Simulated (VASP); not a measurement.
Write the native input for VASP 6.6.1 that does the following.

```
Task                   : single point
Functional             : PBE
Potentials or basis    : VASP PAW PBE potentials, release 64 (Ca_sv, F)
Cutoff                 : 600 eV
k mesh                 : 6 × 6 × 8
Occupations            : gaussian, width 0.05 eV
Spin                   : no spin polarisation
Dipole correction      : no
Further INCAR settings : ALGO = Normal; EDIFF = 1e-06; NBANDS = 19
```

The structure of CaF2 lies in POSCAR:

```
CaF2
1.0
    3.7495730000      0.0234348312      0.0000000000
    0.0234348312      3.7495730000      0.0000000000
    0.0000000000      0.0000000000      3.0228940000
Ca F
1 2
Direct
    0.0000000000      0.0000000000      0.5000000000
    0.0000000000      0.5000000000      0.0000000000
    0.5000000000      0.0000000000      0.0000000000
```

This cell differs from its parent crystal: strain +0.0125 x Voigt [0, 0, 0, 0, 0, 1].

One way to write it, as run:

INCAR

```
SYSTEM = CaF2
PREC = Accurate
ENCUT = 600
EDIFF = 1E-6
ISMEAR = 0
SIGMA = 0.05
LREAL = .False.
LASPH = .True.
NELM = 120
ALGO = Normal
ISIF = 2
LWAVE = .False.
LCHARG = .True.
GGA = PE
LELF = .True.
LVHAR = .True.
NBANDS = 19
GGA_COMPAT = .False.
```

KPOINTS

```
Automatic mesh
0
Gamma
  6 6 8
  0 0 0
```

Potentials or basis: VASP PAW PBE potentials, release 64 (Ca_sv, F).

Launch:

```console
$ cat potpaw_PBE.64/Ca_sv/POTCAR potpaw_PBE.64/F/POTCAR > POTCAR
$ mpirun -np 1 vasp_std > vasp.out
```

Results of the run:

- Pressure: -0.1 GPa
- Band gap on the k mesh: 5.14 eV (least direct gap 5.69 eV)

Caveat: the cell differs from its parent crystal (strain +0.0125 x Voigt [0, 0, 0, 0, 0, 1]).

Run time: 49 s on 1 thread of Intel Xeon 8259CL, with other jobs on the host, peak memory 0.2 GiB.
